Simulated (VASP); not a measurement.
# Mg4S4 in VASP: relaxation of the atoms with PBE

Aim: the relaxation of the atoms of Mg4S4 with PBE.

Program: VASP 6.6.1. These are calculated values, not measurements. Logs are shortened: lines on timing, memory, paths and dates and some standing lists are left out, and cuts for length are marked.

## 1. The cell of the first run

The cell holds a cluster in a box, 8 atoms: a = 11.100 Å, b = 11.400 Å, c = 11.700 Å, α = 90.00°, β = 90.00°, γ = 90.00°.

## 2. Relaxation of the atoms, PBE

Contents of INCAR:

```
SYSTEM = MgS
PREC = Accurate
ENCUT = 450
EDIFF = 1E-7
ISMEAR = 0
SIGMA = 0.05
LREAL = .FALSE.
LASPH = .TRUE.
NELM = 120
ALGO = Normal
ISIF = 2
LWAVE = .FALSE.
LCHARG = .FALSE.
GGA = PE
IBRION = 2
NSW = 60
EDIFFG = -0.03
GGA_COMPAT = .FALSE.
NELMIN = 4
```

Contents of KPOINTS:

```
regular mesh
0
G
  1 1 1
  0 0 0
```

Contents of POSCAR:

```
MgS
1.0
   11.1000000000      0.0000000000      0.0000000000
    0.0000000000     11.4000000000      0.0000000000
    0.0000000000      0.0000000000     11.7000000000
Mg S
4 4
Direct
    0.3842428233      0.3805323663      0.3788054167
    0.3784446803      0.6052021878      0.6098718279
    0.6359016808      0.3905507330      0.6072470436
    0.6234353518      0.6107418157      0.4032570811
    0.6116511798      0.3748674725      0.3822387105
    0.6089516929      0.6209504311      0.6111607070
    0.3855891663      0.4037750205      0.6091778126
    0.3731364334      0.6168253435      0.3855791851
```

Potentials or basis: VASP PAW PBE potentials, release 64 (Mg, S).

Run with:

```bash
> cat potpaw_PBE.64/Mg/POTCAR potpaw_PBE.64/S/POTCAR > POTCAR
> mpirun -np 8 vasp_gam > vasp.out
```

OUTCAR:

```text
SYSTEM = MgS
   PREC = Accurate
   ENCUT = 450
   EDIFF = 1E-7
   ISMEAR = 0
   LREAL = .FALSE.
   LASPH = .TRUE.
   NELM = 120
   ISIF = 2
   GGA = PE
   IBRION = 2
   NSW = 60
   EDIFFG = -0.03
   NELMIN = 4

 ion  position               nearest neighbor table
   1  0.384  0.381  0.379-   5 2.53   8 2.70   7 2.71
   2  0.378  0.605  0.610-   7 2.30   6 2.56   8 2.63   4 3.64
   3  0.636  0.391  0.607-   6 2.64   5 2.65   7 2.78   4 3.47
   4  0.623  0.611  0.403-   6 2.44   5 2.70   8 2.79   3 3.47   2 3.64
   5  0.612  0.375  0.382-   1 2.53   3 2.65   4 2.70
   6  0.609  0.621  0.611-   4 2.44   2 2.56   3 2.64
   7  0.386  0.404  0.609-   2 2.30   1 2.71   3 2.78
   8  0.373  0.617  0.386-   2 2.63   1 2.70   4 2.79

  LATTYP: Found a simple orthorhombic cell.
 ALAT       =    11.1000000000
 B/A-ratio  =     1.0270270270
 C/A-ratio  =     1.0540540541

  Lattice vectors:

 A1 = (  11.1000000000,   0.0000000000,   0.0000000000)
 A2 = (   0.0000000000,  11.4000000000,   0.0000000000)
 A3 = (   0.0000000000,   0.0000000000,  11.7000000000)

Analysis of symmetry for initial positions (statically):
=====================================================================
 Subroutine PRICEL returns:
 Original cell was already a primitive cell.

 Routine SETGRP: Setting up the symmetry group for a
 simple orthorhombic supercell.

 Subroutine GETGRP returns: Found  1 space group operations
 (whereof  1 operations were pure point group operations)
 out of a pool of  8 trial point group operations.

The static configuration has the point symmetry C_1 .

Analysis of symmetry for dynamics (positions and initial velocities):
=====================================================================
 Subroutine PRICEL returns:
 Original cell was already a primitive cell.

 Routine SETGRP: Setting up the symmetry group for a
 simple orthorhombic supercell.

 Subroutine GETGRP returns: Found  1 space group operations
 (whereof  1 operations were pure point group operations)
 out of a pool of  8 trial point group operations.

The dynamic configuration has the point symmetry C_1 .

 Subroutine INISYM returns: Found  1 space group operations
 (whereof  1 operations are pure point group operations),
 and found     1 'primitive' translations

----------------------------------------------------------------------------------------

                                     Primitive cell

  volume of cell :    1480.5180

  direct lattice vectors                    reciprocal lattice vectors
    11.100000000  0.000000000  0.000000000     0.090090090  0.000000000  0.000000000
     0.000000000 11.400000000  0.000000000     0.000000000  0.087719298  0.000000000
     0.000000000  0.000000000 11.700000000     0.000000000  0.000000000  0.085470085

  length of vectors
    11.100000000 11.400000000 11.700000000     0.090090090  0.087719298  0.085470085

  position of ions in fractional coordinates (direct lattice)
     0.384242823  0.380532366  0.378805417
     0.378444680  0.605202188  0.609871828
     0.635901681  0.390550733  0.607247044
     0.623435352  0.610741816  0.403257081
     0.611651180  0.374867473  0.382238710
     0.608951693  0.620950431  0.611160707
     0.385589166  0.403775020  0.609177813
     0.373136433  0.616825343  0.385579185

  ion indices of the primitive-cell ions
   primitive index   ion index
                 1           1
                 2           2
                 3           3
                 4           4
                 5           5
                 6           6
                 7           7
                 8           8

----------------------------------------------------------------------------------------

 KPOINTS: regular mesh

Automatic generation of k-mesh.
 Grid dimensions read from file:
 generate k-points for:    1    1    1

 Generating k-lattice:

  Cartesian coordinates                     Fractional coordinates (reciprocal lattice)
     0.090090090  0.000000000  0.000000000     1.000000000  0.000000000  0.000000000
     0.000000000  0.087719298  0.000000000     0.000000000  1.000000000  0.000000000
     0.000000000  0.000000000  0.085470085     0.000000000  0.000000000  1.000000000

  Length of vectors
     0.090090090  0.087719298  0.085470085

  Shift w.r.t. Gamma in fractional coordinates (k-lattice)
     0.000000000  0.000000000  0.000000000

 Subroutine IBZKPT returns following result:
 ===========================================

 Found      1 irreducible k-points:

 Following reciprocal coordinates:
            Coordinates               Weight
  0.000000  0.000000  0.000000      1.000000
   k-points           NKPTS =      1   k-points in BZ     NKDIM =      1   number of bands    NBANDS=     24
   number of dos      NEDOS =    301   number of ions     NIONS =      8
   total plane-waves  NPLWV = 537600
   dimension x,y,z NGX =    80 NGY =   80 NGZ =   84
   dimension x,y,z NGXF=   160 NGYF=  160 NGZF=  168
   ions per type =               4   4
   NGX,Y,Z   is equivalent  to a cutoff of  11.98, 11.67, 11.94 a.u.
   NGXF,Y,Z  is equivalent  to a cutoff of  23.96, 23.33, 23.87 a.u.
 SYSTEM =  MgS
   PREC   = accura    normal or accurate (medium, high low for compatibility)
   ISTART =      0    job   : 0-new  1-cont  2-samecut
   ICHARG =      2    charge: 1-file 2-atom 10-const
   ISPIN  =      1    spin polarized calculation?
   LNONCOLLINEAR =      F non collinear calculations
   LSORBIT =      F    spin-orbit coupling
   LASPH  =      T    aspherical Exc in radial PAW
   ENCUT  =  450.0 eV  33.07 Ry    5.75 a.u.  19.20 19.72 20.24*2*pi/ulx,y,z
   NELM   =    120;   NELMIN=  4; NELMDL= -5     # of ELM steps
   EDIFF  = 0.1E-06   stopping-criterion for ELM
   LREAL  =      F    real-space projection
   EDIFFG = -.3E-01   stopping-criterion for IOM
   NSW    =     60    number of steps for IOM
   IBRION =      2    ionic relax: 0-MD 1-quasi-New 2-CG
   NFREE  =      1    steps in history (QN), initial steepest desc. (CG)
   ISIF   =      2    stress and relaxation
   ISYM   =      2    0-nonsym 1-usesym 2-fastsym
   POTIM  = 0.5000    time-step for ionic-motion
   TEBEG  =    0.0;   TEEND  =   0.0 temperature during run
   PSTRESS=    0.0 pullay stress
   NELECT =      32.0000    total number of electrons
   NUPDOWN=      -1.0000    fix difference up-down
   EMIN   =  10.00;   EMAX   =-10.00  energy-range for DOS
   EFERMI =   0.00;   METHOD = LEGACY
   ISMEAR =     0;   SIGMA  =   0.05  broadening in eV -4-tet -1-fermi 0-gaus
   EFERMI_NEDOS =   21; number of points for ismear=-14 and -15
   IALGO  =     38    algorithm
   IMIX   =      4    mixing-type and parameters
     AMIX     =   0.40;   BMIX     =  1.00
     AMIX_MAG =   1.60;   BMIX_MAG =  1.00
  volume/ion in A,a.u.               =     185.06      1248.88
  Fermi-wavevector in a.u.,A,eV,Ry     =   0.456023  0.861759  2.829429  0.207957
  Thomas-Fermi vector in A             =   1.439950
   LORBIT       =      0    0 simple, 1 ext, 2 COOP (PROOUT), +10 PAW based schemes
   GGA     = PE    functional components
   LHFCALC =     F    Hartree Fock is set to
   AEXX    =    0.0000 exact exchange contribution
   IVDW    =     0    specifies the selected vdW correction
   LEPSILON=     F    determine dielectric tensor
   LRPA    =     F    only Hartree local field effects (RPA)
 conjugate gradient relaxation of ions
 non-spin polarized calculation
 Gauss-broadening in eV      SIGMA  =   0.05
  energy-cutoff  :      450.00
  volume of cell :     1480.52
 maximum number of plane-waves:     16041
 NGX is ok and might be reduce to    80

--------------------------------------- Ionic step        1  -------------------------------------------

 number of electron      31.9999999 magnetization

 Free energy of the ion-electron system (eV)
  ---------------------------------------------------
  ext. energy  EPLUGINS =         0.00000000
  ---------------------------------------------------
  free energy    TOTEN  =       -24.30769254 eV

  energy without entropy =      -24.30769254  energy(sigma->0) =      -24.30769254

------------------------ aborting loop because EDIFF is reached ----------------------------------------

  FORCE on cell =-STRESS in cart. coord.  units (eV):
  Direction    XX          YY          ZZ          XY          YZ          ZX
  --------------------------------------------------------------------------------------
  -------------------------------------------------------------------------------------
  Total       -8.8652062     -6.2103025     -7.9323033      0.5882673     -1.9188565     -0.4765077
  in kB       -9.5936912     -6.7206247     -8.5841283      0.6366073     -2.0765357     -0.5156640
  external PRESSURE =      -8.2994814 kB  Pullay stress =       0.0000000 kB
[... 107 lines left out ...]
  FREE ENERGIE OF THE ION-ELECTRON SYSTEM (eV)
  ---------------------------------------------------
  free  energy   TOTEN  =       -27.8984384292 eV

  energy  without entropy=      -27.8984384292  energy(sigma->0) =      -27.89843843

[... ionic steps 4 to 7 ...]

--------------------------------------- Ionic step        8  -------------------------------------------

 number of electron      32.0000001 magnetization

------------------------ aborting loop because EDIFF is reached ----------------------------------------

  FORCE on cell =-STRESS in cart. coord.  units (eV):
  Direction    XX          YY          ZZ          XY          YZ          ZX
  --------------------------------------------------------------------------------------
  -------------------------------------------------------------------------------------
  Total        0.0202881     -0.0788479     -0.2692708      0.1210736     -0.1031059     -0.0888970
  in kB        0.0219552     -0.0853271     -0.2913978      0.1310227     -0.1115784     -0.0962020
  external PRESSURE =      -0.1182566 kB  Pullay stress =       0.0000000 kB
[... 69 lines left out ...]
  energy  without entropy=      -28.1027691570  energy(sigma->0) =      -28.10276916

--------------------------------------- Ionic step       10  -------------------------------------------

 number of electron      32.0000001 magnetization

 Free energy of the ion-electron system (eV)
  ---------------------------------------------------
  ext. energy  EPLUGINS =         0.00000000
  ---------------------------------------------------
  free energy    TOTEN  =       -28.10360792 eV

  energy without entropy =      -28.10360792  energy(sigma->0) =      -28.10360792

 E-fermi :  -4.6929     XC(G=0):  -1.8772

 val. band max:       -4.9723476527   @ k =   0.0000   0.0000   0.0000
 cond. band min:      -2.0496133949   @ k =   0.0000   0.0000   0.0000
 fundamental gap:      2.9227342577
 Fermi energy:        -4.6928719004

 k-point     1 :       0.0000    0.0000    0.0000
  band No.  band energies     occupation
      1     -15.5088      2.00000
      2     -14.9278      2.00000
      3     -14.9251      2.00000
      4     -14.9235      2.00000
      5      -7.4478      2.00000
      6      -6.5477      2.00000
[... 51 lines left out ...]
  FREE ENERGIE OF THE ION-ELECTRON SYSTEM (eV)
  ---------------------------------------------------
  free  energy   TOTEN  =       -28.1036079204 eV

  energy  without entropy=      -28.1036079204  energy(sigma->0) =      -28.10360792

 reached required accuracy - stopping structural energy minimisation
```

It took 5.7 min on 8 MPI ranks of Intel Xeon Platinum 8259CL at 2.50GHz (Skylake/Cascade Lake), shared host; peak memory 0.3 GiB.

Results:

```
Free energy                     : -28.1036 eV
Energy gained by relaxing       : 474.5 meV/atom
Ionic steps                     : 10
Largest force after relaxing    : 0.025 eV/Å
Gap between the frontier levels : 2.92 eV
```

Forces in eV/Å, atoms in the order of the input:
```
Mg   0.009  0.000  0.001
Mg  -0.002  0.004 -0.008
Mg  -0.012 -0.004 -0.004
Mg  -0.014 -0.005  0.001
S    0.011  0.000 -0.003
S    0.022  0.008  0.008
S   -0.008 -0.002  0.001
S   -0.007 -0.001  0.005
```

The path:
```tsv
step	energy change (eV)	largest force (eV/Å)	pressure (GPa)
1	0.0000	3.1009	-0.83
2	-1.5933	2.6608	-0.65
3	-3.5907	1.0316	0.08
4	-3.7506	0.4312	0.01
5	-3.7547	0.4777	0.00
6	-3.7828	0.2057	-0.02
7	-3.7876	0.1542	-0.03
8	-3.7941	0.0851	-0.01
9	-3.7951	0.0715	0.00
10	-3.7959	0.0251	-0.01
```

Final structure:
```
CELL_PARAMETERS angstrom
11.10000 0.00000 0.00000
0.00000 11.40000 0.00000
0.00000 0.00000 11.70000
ATOMIC_POSITIONS crystal
Mg 0.40773 0.40832 0.41066
Mg 0.40598 0.59062 0.58632
Mg 0.59456 0.41126 0.58730
Mg 0.59253 0.59155 0.40942
S 0.62321 0.38205 0.38326
S 0.62070 0.62124 0.61344
S 0.37963 0.38101 0.61506
S 0.37699 0.61741 0.38187
```
